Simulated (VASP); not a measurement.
Crystal: SiBN.

```
CELL_PARAMETERS angstrom
3.34913 0.00000 0.00000
-1.67457 2.90043 0.00000
0.00000 0.00000 3.09924
ATOMIC_POSITIONS crystal
Si 0.66667 0.33333 0.50000
B 0.33333 0.66667 0.50000
N 0.00000 0.00000 0.00000
```

The cell was generated, and may not be a known phase.

```yaml
Program: VASP 6.6.1
Task: relaxation of cell and atoms
Functional: PBE
Potentials_or_basis: VASP PAW PBE potentials, release 64 (Si, B, N)
Cutoff: 600 eV
k_mesh: 6 × 6 × 6
Occupations: gaussian, width 0.1 eV
Spin: no spin polarisation
```

At the start: pressure 5.5 GPa; volume 10.04 Å³/atom.

**Question.** Where does the relaxation end?

**Answer.** Over 4 steps the energy falls by 6.1 meV/atom and the volume is 10.40 Å³/atom (+3.7 %); space group P-6m2 (No. 187, to 0.1 Å) before and after.

Step by step:
```csv
step,energy change (eV),largest force (eV/Å),pressure (GPa),volume (Å³)
1,0.0000,0.0000,5.46,30.11
2,-0.0129,0.0000,-2.25,31.62
3,-0.0169,0.0000,0.14,31.11
4,-0.0183,0.0000,0.05,31.21
```

Final structure:
```cif
data_structure
_symmetry_space_group_name_H-M 'P 1'
_symmetry_Int_Tables_number 1
_cell_length_a 3.3851
_cell_length_b 3.3851
_cell_length_c 3.1454
_cell_angle_alpha 90.000
_cell_angle_beta 90.000
_cell_angle_gamma 120.000
_cell_volume 31.21
loop_
_atom_site_label
_atom_site_type_symbol
_atom_site_fract_x
_atom_site_fract_y
_atom_site_fract_z
_atom_site_occupancy
Si1 Si 0.66667 0.33333 0.50000 1
B1 B 0.33333 0.66667 0.50000 1
N1 N 0.00000 0.00000 0.00000 1
```

Caveat: the k points lie up to 0.36 Å⁻¹ apart in the final cell, too coarse for converged energies and pressures of a metal.

Time and hardware: the PBE cell relaxation behind this (3 atoms in its input) took 40 s (wall time) on one MPI rank of Intel Xeon (Emerald Rapids). Launch command: `mpirun -np 1 vasp_std > vasp.out`. The host was shared with other jobs, which can slow a run.
